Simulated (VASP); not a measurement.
Set up this calculation in VASP 6.6.1, as the native input.

| Quantity | Value |
| --- | --- |
| Task | single point |
| Functional | PBE |
| Dispersion | D3(BJ) |
| Potentials or basis | VASP PAW PBE potentials, release 64 (O, H, C) |
| Cutoff | 520 eV |
| k mesh | 1 × 1 × 1 |
| Occupations | fermi-dirac, width 0.02 eV |
| Spin | no spin polarisation |
| Dipole correction | no |
| Further INCAR settings | ALGO = Normal; EDIFF = 1e-06; NBANDS = 58 |

The structure of H18CO9 lies in POSCAR:

```
H18CO9
1.0
    7.3142530000      0.0000000000      0.0000000000
    0.0000000000      7.3142530000      0.0000000000
    0.0000000000      0.0000000000      7.3142530000
O H C
9 18 1
Direct
    0.4982463691      0.5689439509      0.9223224846
    0.6370301930      0.3696754816      0.2551046566
    0.9408616300      0.0825238066      1.0176705673
   -0.0067129206      0.4907814920      0.1946200111
    0.7179817269      0.6809717958      0.6390673115
    0.7091906720      0.9348869939      0.2777317109
    0.1594011036      0.7521478953     -0.0341251526
    0.0194141493      0.8867891226      0.6534775322
    0.6110398423      0.2475030601      0.7867378938
    0.5993229931      0.6290184384      0.8566288314
    0.5242914075      0.4479063002      0.8576815705
    0.5964655584      0.4559590706      0.1538776414
    0.7514642985      0.4264823763      0.3006185321
    0.8286150342      0.1400963297      1.0228385592
    0.9828071301      0.1202993662      0.8977950312
    0.0631916889      0.5815084603      0.1210786665
    0.0223399437      0.3751579280      0.1244146190
    0.8220935207      0.7765249575      0.6362098768
    0.6619814764      0.6902550404      0.5227191348
    0.6520693227      1.0414734082      0.2172744093
    0.7956109804      0.8866113874      0.1703113086
    0.1795672094      0.8843145021      0.0137949836
    0.2898723902      0.7197180628     -0.0571897089
    0.0634377837      0.8489998910      0.5330004308
    0.0990395055      0.8401814922      0.7535697767
    0.6719893337      0.0304063860      0.6189695653
    0.5298011977      0.2096317970      0.5201761547
    0.6006765147      0.1563932776      0.6458075760
```

The input as run:

INCAR

```
SYSTEM = H18CO9
PREC     = Accurate       ! precision mode
ENCUT    = 520            ! plane-wave cutoff, eV
EDIFF    = 1E-6           ! SCF threshold, eV
ISMEAR   = -1             ! smearing method
SIGMA    = 0.02           ! smearing width, eV
LREAL    = .False.        ! projectors in reciprocal space
LASPH    = .True.         ! aspherical terms in the spheres
NELM     = 120            ! most SCF steps
ALGO     = Normal         ! electronic algorithm
ISIF     = 2              ! what is computed and relaxed
LWAVE    = .False.        ! write WAVECAR
LCHARG   = .False.        ! write CHGCAR
GGA      = PE             ! functional
IVDW     = 12             ! dispersion correction
NBANDS   = 58             ! bands
GGA_COMPAT= .False.
```

KPOINTS

```
regular mesh
0
Gamma
  1 1 1
  0 0 0
```

Potentials or basis: VASP PAW PBE potentials, release 64 (O, H, C).

The run is started by

```bash
$ cat potpaw_PBE.64/O/POTCAR potpaw_PBE.64/H/POTCAR potpaw_PBE.64/C/POTCAR > POTCAR
$ mpirun -np 1 vasp_gam > vasp.out
```

Results of the run:

* Pressure: -1.2 GPa
* Largest force: 3.243 eV/Å
* Dispersion energy per atom: -0.027 eV

Caveat: the k points lie up to 0.86 Å⁻¹ apart, too coarse for converged energies, forces and pressures; the atoms stand as in a frame of molecular dynamics.

Wall time 48 s on 1 thread of Intel(R) Xeon(R) Processor (Emerald Rapids), on a shared host, peak memory 0.37 GiB.
